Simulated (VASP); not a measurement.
Input of a VASP 6.6.1 run:

File INCAR:

```
  ALGO = Normal
  EDIFF = 1E-8
  ENCUT = 520
  GGA = CA
  ISIF = 2
  ISMEAR = -1
  ISYM = 0
  LASPH = T
  LCHARG = F
  LEFG = T
  LREAL = F
  LWAVE = F
  NBANDS = 12
  NELM = 60
  PREC = Accurate
  SIGMA = 0.05
```

Contents of KPOINTS:

```
k-points
0
Gamma
  14 14 16
```

POSCAR

```
Ga
1.0
   -1.3993043128      1.3993043128      2.2215450948
    1.3993043128     -1.3993043128      2.2215450948
    1.3993043128      1.3993043128     -2.2215450948
Ga
1
Direct
    0.0000000000      0.0000000000      0.0000000000
```

Potentials or basis: VASP PAW LDA potentials, release 64 (Ga_d).

Launch:

```console
$ cat potpaw_LDA.64/Ga_d/POTCAR > POTCAR
$ mpirun -np 1 vasp_std > vasp.out
```

Question: What does it give for the pressure?

Answer: -1.0 GPa.

Question: Predict the band gap on the k mesh.

Answer: Zero (an odd number of electrons rules out a gap without spin polarisation).

Stress tensor (GPa, compression positive):
```
-0.92 -0.09  0.10
-0.09 -0.92  0.10
 0.10  0.10 -1.06
```

Caveat: without QUAD_EFG the Cq values of the log hold for a quadrupole moment of 1 mb, not for the nuclei.

Time and hardware: the VASP run behind this took 2.3 min of wall time on one MPI rank of Intel Xeon Platinum 8559C (Emerald Rapids). The host was shared, so the time is rough.
